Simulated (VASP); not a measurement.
# NbTe (P-6m2) in VASP: notebook, part 2 of 2

VASP 6.6.1. Earlier steps stand in the parts before.

## (5) Vibrations by perturbation theory, PBEsol

INCAR

```
PREC = Accurate ; ENCUT = 520
EDIFF = 1E-8 ; ISMEAR = -1
SIGMA = 0.05 ; LREAL = False
LASPH = True ; NELM = 60
ALGO = Normal ; ISIF = 2
LWAVE = False ; LCHARG = True
GGA = PS ; IBRION = 8
NSW = 1
```

KPOINTS

```
regular mesh
0
Gamma
  8 8 7
```

POSCAR

```
NbTe
1.0
    3.7029743866      0.0000000000      0.0000000000
   -1.8514871933      3.2068698884      0.0000000000
    0.0000000000      0.0000000000      3.6942110000
Te Nb
1 1
Direct
    0.6666666667      0.3333333333      0.0000000000
    0.0000000000      0.0000000000      0.5000000000
```

Potentials or basis: VASP PAW PBE potentials, release 64 (Te, Nb_sv).

On the command line:

```console
$ cat potpaw_PBE.64/Te/POTCAR potpaw_PBE.64/Nb_sv/POTCAR > POTCAR
$ mpirun -np 1 vasp_std > vasp.out
```

OUTCAR:

```text
PREC = Accurate
   ENCUT = 520
   EDIFF = 1E-8
   ISMEAR = -1
   LREAL = False
   LASPH = True
   NELM = 60
   ISIF = 2
   GGA = PS
   IBRION = 8
   NSW = 1

 ion  position               nearest neighbor table
   1  0.667  0.333  0.000-   2 2.83   2 2.83   2 2.83   2 2.83   2 2.83   2 2.83
   2  0.000  0.000  0.500-   1 2.83   1 2.83   1 2.83   1 2.83   1 2.83   1 2.83

  LATTYP: Found a hexagonal cell.
 ALAT       =     3.7029743866
 C/A-ratio  =     0.9976334196

  Lattice vectors:

 A1 = (   3.7029743866,   0.0000000000,   0.0000000000)
 A2 = (  -1.8514871933,   3.2068698884,   0.0000000000)
 A3 = (   0.0000000000,   0.0000000000,   3.6942110000)

Analysis of symmetry for initial positions (statically):
=====================================================================
 Subroutine PRICEL returns:
 Original cell was already a primitive cell.

 Routine SETGRP: Setting up the symmetry group for a
 hexagonal supercell.

 Subroutine GETGRP returns: Found 12 space group operations
 (whereof 12 operations were pure point group operations)
 out of a pool of 24 trial point group operations.

The static configuration has the point symmetry D_3h.

Analysis of symmetry for dynamics (positions and initial velocities):
=====================================================================
 Subroutine PRICEL returns:
 Original cell was already a primitive cell.

 Routine SETGRP: Setting up the symmetry group for a
 hexagonal supercell.

 Subroutine GETGRP returns: Found 12 space group operations
 (whereof 12 operations were pure point group operations)
 out of a pool of 24 trial point group operations.

The dynamic configuration has the point symmetry D_3h.

 Subroutine INISYM returns: Found 12 space group operations
 (whereof 12 operations are pure point group operations),
 and found     1 'primitive' translations

----------------------------------------------------------------------------------------

                                     Primitive cell

  volume of cell :      43.8686

  direct lattice vectors                    reciprocal lattice vectors
     3.702974387  0.000000000  0.000000000     0.270053178  0.155915275  0.000000000
    -1.851487193  3.206869888  0.000000000     0.000000000  0.311830550  0.000000000
     0.000000000  0.000000000  3.694211000     0.000000000  0.000000000  0.270693796

  length of vectors
     3.702974387  3.702974387  3.694211000     0.311830550  0.311830550  0.270693796

  position of ions in fractional coordinates (direct lattice)
     0.666666667  0.333333333  0.000000000
     0.000000000  0.000000000  0.500000000

  ion indices of the primitive-cell ions
   primitive index   ion index
                 1           1
                 2           2

----------------------------------------------------------------------------------------

 KPOINTS: regular mesh

[... 133 lines left out ...]
      8       7.8770      2.00000
      9       8.5510      2.00000
     10      11.0269      0.13668
     11      11.0269      0.13668
     12      13.3370      0.00000
     13      13.3431      0.00000
[... 354 lines left out ...]
  band No.  band energies     occupation
      1     -44.5943      2.00000
      2     -20.8647      2.00000
      3     -20.7318      2.00000
      4     -20.6477      2.00000
      5      -1.6978      2.00000
      6       4.6484      2.00000
      7       5.8268      2.00000
      8       7.2407      2.00000
      9       9.1791      2.00000
     10      11.3611      0.00018
     11      11.4329      0.00004
     12      12.9745      0.00000
     13      13.6575      0.00000

 [... further k-points ...]
[... 5 lines left out ...]
  --------------------------------------------------------------------------------------
  -------------------------------------------------------------------------------------
  Total       -1.4567941     -1.4567941     -1.4651787     -0.0000000      0.0000000      0.0000000
  in kB      -53.2053158    -53.2053158    -53.5115388     -0.0000000      0.0000000      0.0000000
  external PRESSURE =     -53.3073901 kB  Pullay stress =       0.0000000 kB

 VOLUME and BASIS-vectors are now :
 -----------------------------------------------------------------------------
  energy-cutoff  :      520.00
  volume of cell :       43.87
      direct lattice vectors                 reciprocal lattice vectors
     3.702974387  0.000000000  0.000000000     0.270053178  0.155915275  0.000000000
    -1.851487193  3.206869888  0.000000000     0.000000000  0.311830550  0.000000000
     0.000000000  0.000000000  3.694211000     0.000000000  0.000000000  0.270693796

 POSITION                                       TOTAL-FORCE (eV/Angst)
 -----------------------------------------------------------------------------------
      1.85149      1.06896      0.00000        -0.000000     -0.000000      0.000000
      0.00000      0.00000      1.84711         0.000000      0.000000      0.000000
 -----------------------------------------------------------------------------------
    total drift:                               -0.000000      0.000000      0.000000

  FREE ENERGIE OF THE ION-ELECTRON SYSTEM (eV)
  ---------------------------------------------------
  free  energy   TOTEN  =       -14.8707755844 eV

  energy  without entropy=      -14.8593508575  energy(sigma->0) =      -14.86506322

[... ionic steps 2 to 3 ...]

--------------------------------------- Ionic step        4  -------------------------------------------

------------------------ aborting loop because EDIFF is reached ----------------------------------------
[... 11 lines left out ...]
[... ionic steps 8 to 8 ...]

--------------------------------------- Ionic step        9  -------------------------------------------

 Free energy of the ion-electron system (eV)
  ---------------------------------------------------
  ---------------------------------------------------
  free energy    TOTEN  =        -0.50850130 eV

  energy without entropy =       -0.50850129

------------------------ aborting loop because EDIFF is reached ----------------------------------------

 INTERNAL STRAIN TENSOR  FOR ION    2  DIRECTION 3   (eV/Angst):
 -----------------------------------------------------------------------------
    -0.00736 -0.00000  0.00000
     0.00000 -0.00736 -0.00000
     0.00000  0.00000  0.01258

 INTERNAL STRAIN TENSOR FOR ION    2 for displacements in x,y,z  (eV/Angst):
          X           Y           Z          XY          YZ          ZX
  --------------------------------------------------------------------------------
  x     0.00000     0.00000     0.00000     6.63668     0.00000     0.00000
  y     6.63668    -6.63668     0.00000     0.00000     0.00000     0.00000
  z     0.00000     0.00000     0.00000     0.00000     0.00000     0.00000

 SECOND DERIVATIVES (NOT SYMMETRIZED)
 ------------------------------------
               1X          1Y          1Z          2X          2Y          2Z
  1X    -9.220280    0.000000    0.000000    9.220280    0.000000    0.000000
  1Y     0.000000   -9.220280    0.000000    0.000000    9.220280    0.000000
  1Z    -0.000000    0.000000   -9.177192    0.000000    0.000000    9.177192
  2X     9.238963    0.000000    0.000000   -9.238963    0.000000    0.000000
  2Y     0.000000    9.238963    0.000000    0.000000   -9.238963    0.000000
  2Z     0.000000    0.000000    9.229365    0.000000    0.000000   -9.229365

 Eigenvectors and eigenvalues of the dynamical matrix
 ----------------------------------------------------

   1 f  =    6.477910 THz    40.701906 2PiTHz  216.079803 cm-1    26.790469 meV
             X         Y         Z           dx          dy          dz
      1.851487  1.068957  0.000000     0.000000   -0.648728    0.000000
      0.000000  0.000000  1.847106    -0.000000    0.761020   -0.000000
[... 21 lines left out ...]
   6 f/i=    0.009051 THz     0.056867 2PiTHz    0.301897 cm-1     0.037430 meV
             X         Y         Z           dx          dy          dz
      1.851487  1.068957  0.000000    -0.000000   -0.000000    0.761603
      0.000000  0.000000  1.847106    -0.000000   -0.000000    0.648043

--------------------------------------------------------------------------------------------------------

 ELASTIC MODULI CONTR FROM IONIC RELAXATION (kBar)
 Direction    XX          YY          ZZ          XY          YZ          ZX
 --------------------------------------------------------------------------------
 XX        -150.0689    150.0689      0.0000      0.0000     -0.0000      0.0000
 YY         150.0689   -150.0689      0.0000     -0.0000      0.0000      0.0000
 ZZ           0.0000      0.0000      0.0000      0.0000      0.0000      0.0000
 XY           0.0000     -0.0000      0.0000   -150.0689      0.0000      0.0000
 YZ          -0.0000      0.0000      0.0000      0.0000     -0.0000      0.0000
 ZX           0.0000      0.0000      0.0000      0.0000      0.0000      0.0000
 --------------------------------------------------------------------------------
```

stdout:

```text
POSCAR found type information on POSCAR TeNb
 POSCAR found :  2 types and       2 ions
 scaLAPACK will be used
 -----------------------------------------------------------------------------
|                                                                             |
|                                                                             |
|     You enforced a specific xc type in the INCAR file but a different       |
|     I HOPE YOU KNOW WHAT YOU ARE DOING!                                     |
|                                                                             |
 -----------------------------------------------------------------------------

 LDA part: xc-table for (Slater+PW92), standard interpolation
 POSCAR, INCAR and KPOINTS ok, starting setup
 FFT: planning ... GRIDC
 FFT: planning ... GRID_SOFT
 FFT: planning ... GRID
 WAVECAR not read
 entering main loop
 Linear response reoptimize wavefunctions to high precision
 Linear response DOF=           4
 Linear response progress:
 first order change of Fermi-energy   0.52944E-04
 force on displaced ion       1 direction 1 :  -9.220  -0.001   0.000
 Linear response progress:
 first order change of Fermi-energy  -0.70809E-03
 force on displaced ion       1 direction 3 :   0.000  -0.000  -9.177
 Linear response progress:
 first order change of Fermi-energy  -0.18396E-03
 force on displaced ion       2 direction 1 :  -9.239  -0.000   0.000
 Linear response progress:
 first order change of Fermi-energy   0.17310E-02
 force on displaced ion       2 direction 3 :   0.000  -0.000  -9.229
 Linear response finished
```

Wall time 6 min (1 thread of Intel Xeon Platinum 8488C (Sapphire Rapids), shared host); peak memory 0.36 GiB.

What came out:

- Highest phonon frequency at Γ, LO-TO splitting left out: 216 cm⁻¹

Phonon frequencies in cm⁻¹ (negative: imaginary):
```csv
q point,frequencies
"(0.000, 0.000, 0.000)",0 0 0 216 216 216
```

Caveat: the cell wasn't relaxed at this level first, which shifts response properties; the PAW data sets were made with another functional, which shifts forces and pressure a little; spin-orbit coupling is left out, which moves the levels of the heavy elements.

## (6) Elastic constants, PBEsol

INCAR

```
SYSTEM = NbTe
PREC     = Accurate       ! precision mode
ENCUT    = 600            ! plane-wave cutoff, eV
EDIFF    = 1E-8           ! SCF threshold, eV
ISMEAR   = -1             ! smearing method
SIGMA    = 0.05           ! smearing width, eV
LREAL    = .FALSE.        ! projectors in reciprocal space
LASPH    = .TRUE.         ! aspherical terms in the spheres
NELM     = 80             ! most SCF steps
ALGO     = Normal         ! electronic algorithm
ISIF     = 3              ! what is computed and relaxed
LWAVE    = .FALSE.        ! write WAVECAR
LCHARG   = .FALSE.        ! write CHGCAR
GGA      = PS             ! functional
IBRION   = 6              ! ionic algorithm
NFREE    = 2            
POTIM    = 0.015          ! step
NSW      = 1              ! ionic steps
```

KPOINTS

```
Automatic mesh
0
G
  6 6 5
  0 0 0
```

POSCAR is that of step 5.

Potentials or basis: VASP PAW PBE potentials, release 64 (Te, Nb_sv).

On the command line:

```console
$ cat potpaw_PBE.64/Te/POTCAR potpaw_PBE.64/Nb_sv/POTCAR > POTCAR
$ mpirun -np 1 vasp_std > vasp.out
```

OUTCAR:

```text
SYSTEM = NbTe
   PREC = Accurate
   ENCUT = 600
   EDIFF = 1E-8
   ISMEAR = -1
   LREAL = .FALSE.
   LASPH = .TRUE.
   NELM = 80
   ISIF = 3
   GGA = PS
   IBRION = 6
   NFREE = 2
   POTIM = 0.015
   NSW = 1

 ion  position               nearest neighbor table
   1  0.667  0.333  0.000-   2 2.83   2 2.83   2 2.83   2 2.83   2 2.83   2 2.83
   2  0.000  0.000  0.500-   1 2.83   1 2.83   1 2.83   1 2.83   1 2.83   1 2.83

[... 830 lines left out ...]
      1.851487  1.068957  0.000000     0.000000   -0.000000   -0.649035
      0.000000  0.000000  1.847106    -0.000000    0.000000    0.760758
[... 21 lines left out ...]
   6 f/i=    0.000629 THz     0.003954 2PiTHz    0.020989 cm-1     0.002602 meV
             X         Y         Z           dx          dy          dz
      1.851487  1.068957  0.000000    -0.000000   -0.000000   -0.760758
      0.000000  0.000000  1.847106    -0.000000   -0.000000   -0.649035

--------------------------------------------------------------------------------------------------------

 ELASTIC MODULI CONTR FROM IONIC RELAXATION (kBar)
 Direction    XX          YY          ZZ          XY          YZ          ZX
 --------------------------------------------------------------------------------
 XX        -135.6024    135.6024      0.0000      0.0000      0.0000      0.0000
 YY         135.6024   -135.6024      0.0000     -0.0000      0.0000      0.0000
 ZZ           0.0000      0.0000      0.0000      0.0000      0.0000      0.0000
 XY           0.0000     -0.0000      0.0000   -135.6024      0.0000      0.0000
 YZ           0.0000      0.0000      0.0000      0.0000      0.0000      0.0000
 ZX           0.0000      0.0000      0.0000      0.0000      0.0000      0.0000
 --------------------------------------------------------------------------------

 TOTAL ELASTIC MODULI (kBar)
 Direction    XX          YY          ZZ          XY          YZ          ZX
 --------------------------------------------------------------------------------
 XX        1601.7220    652.0470    919.7832      0.0000      0.0000      0.0000
 YY         652.0470   1601.7220    919.7832     -0.0000      0.0000      0.0000
 ZZ         919.7832    919.7832   2288.7977      0.0000      0.0000      0.0000
 XY           0.0000     -0.0000      0.0000    474.8375      0.0000      0.0000
 YZ          -0.0000      0.0000      0.0000      0.0000    816.4289      0.0000
 ZX           0.0000      0.0000      0.0000      0.0000      0.0000    816.4287
 --------------------------------------------------------------------------------
```

OSZICAR:

```text
N       E                     dE             d eps       ncg     rms          rms(c)
DAV:   1     0.163191052866E+03    0.16319E+03   -0.10576E+04   546   0.150E+03
DAV:   2    -0.183639894510E+01   -0.16503E+03   -0.16155E+03   651   0.455E+02
DAV:   3    -0.149468696090E+02   -0.13110E+02   -0.12883E+02  1064   0.959E+01
[... 263 lines left out ...]
DAV:   4    -0.148595092094E+02    0.16096E-04   -0.12355E-04  1057   0.153E-01    0.286E-02
DAV:   5    -0.148595111998E+02   -0.19904E-05   -0.19582E-05  1123   0.461E-02    0.865E-03
DAV:   6    -0.148595109603E+02    0.23950E-06   -0.33792E-06  1106   0.254E-02    0.500E-03
DAV:   7    -0.148595109414E+02    0.18874E-07   -0.22001E-07   892   0.532E-03    0.108E-03
DAV:   8    -0.148595109377E+02    0.36598E-08   -0.15860E-08   772   0.142E-03
  21 F= -.14859511E+02 E0= -.14852058E+02  d E =-.149052E-01
```

stdout:

```text
POSCAR found type information on POSCAR TeNb
 POSCAR found :  2 types and       2 ions
 scaLAPACK will be used
 -----------------------------------------------------------------------------
|                                                                             |
|                                                                             |
|     You enforced a specific xc type in the INCAR file but a different       |
|     I HOPE YOU KNOW WHAT YOU ARE DOING!                                     |
|                                                                             |
[... 41 lines left out ...]
 Finite differences progress:
 bond charge predicted
 Finite differences progress:
 bond charge predicted
 Finite differences progress:
 bond charge predicted
 Finite differences progress:
 bond charge predicted
 Finite differences progress:
 bond charge predicted
 Finite differences progress:
```

Run time: 6.9 min. Hardware: 1 thread of Intel Xeon Platinum 8488C (Sapphire Rapids), shared host; peak memory 0.25 GiB.

What came out:

```yaml
Voigt_bulk_modulus: 111 GPa
Highest_phonon_frequency_at_Γ_LO-TO_splitting_left_out: 219 cm⁻¹
```

Phonon frequencies in cm⁻¹ (negative: imaginary):
```
              q point        frequencies
(0.000, 0.000, 0.000)  0 0 0 214 214 219
```

Elastic tensor in Voigt notation (GPa, in the Cartesian axes of the cell as first typed):
```
155  60  87   0   0   0
 60 155  87   0   0   0
 87  87 224   0   0   0
  0   0   0  82   0   0
  0   0   0   0  82   0
  0   0   0   0   0  47
```

Clamped-ion elastic tensor (GPa):
```
169  46  87   0   0   0
 46 169  87   0   0   0
 87  87 224   0   0   0
  0   0   0  82   0   0
  0   0   0   0  82   0
  0   0   0   0   0  61
```

On the elastic constants: the cell is under a tension of 5.2 GPa (a pressure of −5.2 GPa), the mean of the first three numbers on the first "in kB" line of OUTCAR. That line isn't among those quoted here. With IBRION = 6, VASP's tables follow a convention in which the nine constants of the upper-left block (C11, C12, …, C33) lack the cell's pressure, while stability, moduli and sound speeds follow from the slopes of stress against strain, which include it. So 5.2 GPa was taken from those nine, and the others, such as C44, are unchanged. That makes C11 155 GPa in place of 160, and the Voigt bulk modulus 111 GPa in place of 116. The table in the OUTCAR excerpt is as VASP printed it.

Caveat: the cell is under stress, which shifts elastic constants; the PAW data sets were made with another functional, which shifts forces and pressure a little; spin-orbit coupling is left out, which moves the levels of the heavy elements.
